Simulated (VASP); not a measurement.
Input of a VASP 6.6.1 run:

File INCAR:

```
PREC = Accurate
ENCUT = 500
EDIFF = 1E-7
ISMEAR = 0
SIGMA = 0.15
LREAL = False
LASPH = True
NELM = 120
ALGO = Normal
ISIF = 3
LWAVE = False
LCHARG = False
GGA = PE
IBRION = 2
NSW = 36
EDIFFG = -0.08
GGA_COMPAT = False
NELMIN = 4
```

The input KPOINTS:

```
Automatic mesh
0
Gamma
  4 4 4
```

Contents of POSCAR:

```
Ga2S
1.0
    0.0000000000      3.3010659700      3.3010659700
    3.3010659700      0.0000000000      3.3010659700
    3.3010659700      3.3010659700      0.0000000000
Ga S
2 1
Direct
    0.0000000000      0.0000000000      0.0000000000
    0.2500000000      0.2500000000      0.2500000000
    0.7500000000      0.7500000000      0.7500000000
```

Potentials or basis: VASP PAW PBE potentials, release 64 (Ga_d, S).

Run with:

```bash
$ cat potpaw_PBE.64/Ga_d/POTCAR potpaw_PBE.64/S/POTCAR > POTCAR
$ mpirun -np 1 vasp_std > vasp.out
```

**Question.** Predict the band gap on the k mesh.

**Answer.** Zero (bands 16 and 17 overlap by 0.04 eV).

**Question.** What does it give for the relaxed cell?

**Answer.** a = 4.638 Å, b = 4.638 Å, c = 4.638 Å, α = 60.00°, β = 60.00°, γ = 60.00°.

**Question.** Estimate the space group after relaxing (to 0.1 Å).

**Answer.** F-43m (No. 216).

**Question.** What does it give for the relaxed volume?

**Answer.** 23.51 Å³/atom.

The path:
| step | energy change (eV) | largest force (eV/Å) | pressure (GPa) | volume (Å³) |
| --- | --- | --- | --- | --- |
| 1 | 0.0000 | 0.0000 | -0.91 | 71.94 |
| 2 | -0.0056 | 0.0000 | -0.41 | 70.54 |

Caveat: the k points lie up to 0.41 Å⁻¹ apart in the final cell.

The PBE cell relaxation behind this (3 atoms in its input) needed 33 s of wall time on one MPI rank of Intel Xeon 8481C. The host was shared, so the time is rough.
